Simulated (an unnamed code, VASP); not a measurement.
**PbS5 in VASP and in the unnamed code**

```
Pb S
1.0
     0.00000    4.82181    4.82181
     4.82181    0.00000    4.82181
     4.82181    4.82181    0.00000
Pb S
1 5
Direct
  0.50000 0.50000 0.50000
  0.65837 0.02490 0.65837
  0.65837 0.65837 0.65837
  0.02490 0.65837 0.65837
  0.65837 0.65837 0.02490
  0.25000 0.25000 0.25000
```

Alike in both runs: functional PBE; k mesh 8 × 8 × 8; occupations gaussian, width 0.1 eV; no spin polarisation.

The unnamed code relaxed the structure, and its values are those at the end. VASP's run is a single point on that final structure, the one shown.

|  | VASP | unnamed code |
| --- | --- | --- |
| version | VASP 6.6.1 | unnamed code |
| potentials or method | VASP PAW PBE potentials, release 64 (Pb_d, S) | scalar-relativistic, plane waves, PAW |
| plane-wave cutoff (eV) | 520 | 420 |
| valence electrons in the cell | 44 | 44 |

The unnamed code gave:

* gap on the k mesh at the Fermi level (eV): none
* pressure (GPa): 0.0
* rms of the force components (eV/Å): 0.004

Task: Which values does VASP return?

Result: gap on the k mesh at the Fermi level (eV): none; pressure (GPa): 0.0; rms of the force components (eV/Å): 0.014.

A gap of «none» marks a metal or a gap that the smearing closes. The unnamed code's warnings: xc potential rough in thin density.

Neither program's run includes spin-orbit coupling.

How long it took:

|  | VASP | unnamed code |
| --- | --- | --- |
| wall time | not given | 32 s |
| run on | 1 core | 1 thread |
| processor | Intel Xeon 6975P-C (Granite Rapids) | AMD EPYC 7B13 (Zen 3) |
| launch command | `mpirun -np 1 vasp_std > vasp.out` | `dft run input.yaml --threads 1 --pin off --max-ram 2560MiB --backend cpu --events-out ev --progress --plain --runs-dir out` |

Each run was timed once on a shared host, so it is rough. The unnamed code's time covers its whole relaxation, of 2 steps. The unnamed code was a development build. These times show the scale of the cost.
